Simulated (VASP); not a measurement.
Here is a VASP 6.6.1 calculation.

File INCAR:

```
SYSTEM = MgO2
PREC = Accurate
ENCUT = 520
EDIFF = 1E-6
ISMEAR = 0
SIGMA = 0.05
LREAL = .False.
LASPH = .True.
NELM = 80
ALGO = Normal
ISIF = 2
LWAVE = .False.
LCHARG = .False.
GGA = PS
NBANDS = 14
```

The input KPOINTS:

```
Automatic mesh
0
Gamma
  12 12 12
  0 0 0
```

POSCAR

```
MgO2
1.0
    1.6529038465      0.9543044807      3.5463885580
   -1.6529038465      0.9543044807      3.5463885580
    0.0000000000     -1.9086089614      3.5463885580
Mg O
1 2
Direct
    0.0000000000      0.0000000000      0.0000000000
    0.4287860000      0.4287860000      0.4287860000
    0.5712140000      0.5712140000      0.5712140000
```

Potentials or basis: VASP PAW PBE potentials, release 64 (Mg, O).

Launch:

```bash
$ cat potpaw_PBE.64/Mg/POTCAR potpaw_PBE.64/O/POTCAR > POTCAR
$ mpirun -np 1 vasp_std > vasp.out
```

(1) What does it give for the pressure?

(2) What does it give for the largest force?

(3) Estimate the band gap on the k mesh.

Results:

(1) -12.0 GPa.

(2) 0.190 eV/Å.

(3) 1.98 eV.

Caveat: the cell differs from its parent crystal (strain +0.030 along x and y, +0.015 along z); the cell stands under tension; the PAW data sets were made with another functional, which shifts forces and pressure a little.

The PBEsol single point behind this (3 atoms in its input) took 73 s on one MPI rank of Intel Xeon Platinum 8488C (Sapphire Rapids). The host was shared, so the time is rough.
